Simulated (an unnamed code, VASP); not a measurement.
**F in VASP and in the unnamed code**

```
F
1.0
     2.60088   -1.49171   -0.00667
     2.60088    1.49171   -0.00667
    -2.07944    0.00000    6.77946
F
4
Direct
  0.50540 0.50540 0.40258
  0.08530 0.08530 0.09712
  0.49460 0.49460 0.59742
  0.91470 0.91470 0.90288
```

Alike in both runs: task single point; functional PBE-based screened hybrid with a share of 0.35 of exact exchange and HFSCREEN = 0.2078; k mesh 4 × 4 × 2; no spin polarisation.

|  | VASP | unnamed code |
| --- | --- | --- |
| version | VASP 6.6.1 | unnamed code |
| potentials or method | VASP PAW PBE potentials, release 64 (F) | plane waves |
| plane-wave cutoff (eV) | 520 | 420 |
| occupations | gaussian, width 0.01 eV | fixed |
| valence electrons in the cell | 28 | 28 |

The unnamed code gave:

| Item | Value |
| --- | --- |
| gap on the k mesh at the Fermi level (eV) | 7.15 |
| pressure (GPa) | -1.7 |
| traceless stress, the component that is largest in VASP (GPa) | -7.06 |
| rms of the force components (eV/Å) | 0.902 |

Q: Which values does VASP return?

A: gap on the k mesh at the Fermi level (eV): 7.10; pressure (GPa): -0.7; traceless stress, the component that is largest in VASP (GPa): -4.56; rms of the force components (eV/Å): 0.594.

VASP's potentials were made for PBE, not for PBE-based screened hybrid. Atom by atom the forces differ by 0.308 eV/Å (rms over components). The unnamed code's warnings: stress exchange threshold loose, stress scf threshold loose.

The k mesh is coarse, so the values compare programs but aren't converged.

Time and hardware:

|  | VASP | unnamed code |
| --- | --- | --- |
| wall time | not given | 8.9 s |
| run on | 1 core | 4 threads |
| processor | Intel Xeon Platinum 8259CL (Skylake/Cascade Lake) | Arm Neoverse N1 |
| launch command | `mpirun -np 1 vasp_std > vasp.out` | `dft run input.yaml --threads 4 --pin off --max-ram 4608MiB --backend cpu --events-out ev --progress --plain --runs-dir out` |

Each run was timed once on a shared host, so it is rough. A time includes anything else that the run computed. The unnamed code was a development build.
